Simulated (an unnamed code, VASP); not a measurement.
SnO2: VASP beside the unnamed code

```xyz
3
Lattice="0.0000 2.5336 2.5336 2.5336 0.0000 2.5336 2.5336 2.5336 0.0000" Properties=species:S:1:pos:R:3 pbc="T T T"
Sn    0.0000    0.0000    0.0000
O     1.2668    1.2668    1.2668
O     3.8004    3.8004    3.8004
```

Alike in both runs: functional r2SCAN; k mesh 10 × 10 × 10; occupations gaussian, width 0.02 eV; no spin polarisation.

The unnamed code relaxed the structure, and its values are those at the end. VASP's run is a single point on that final structure, the one shown.

|  | VASP | unnamed code |
| --- | --- | --- |
| version | VASP 6.6.1 | unnamed code |
| potentials or method | VASP PAW PBE potentials, release 64 (Sn_d, O_h) | scalar-relativistic, plane waves, PAW |
| plane-wave cutoff (eV) | 1480 | 500 |
| valence electrons in the cell | 26 | 26 |

|  | VASP | unnamed code | unnamed code less VASP |
| --- | --- | --- | --- |
| gap on the k mesh at the Fermi level (eV) | 0.87 | 0.84 | -0.024 |
| least direct gap on the mesh (eV) | 2.29 | 2.27 | -0.027 |
| pressure (GPa) | 1.1 | 0.0 | -1.15 |

VASP's potentials were made for PBE, not for r2SCAN. With one functional, cell and mesh, what is left measures potentials, basis and numerics.

Run times:

|  | VASP | unnamed code |
| --- | --- | --- |
| wall time | not given | 7.5 s |
| run on | 1 core | 1 thread |
| processor | AMD EPYC 7R43 (Zen 3) | virtual AMD Turin (Zen 5) |
| launch command | `mpirun -np 1 vasp_std > vasp.out` | `dft run input.yaml --threads 1 --pin off --max-ram 2560MiB --backend cpu --events-out ev --progress --plain --runs-dir out` |

Each run was timed once on a shared host, so it is rough. The unnamed code's time covers its whole relaxation, of 3 steps. The unnamed code was a development build. These times show the scale of the cost.
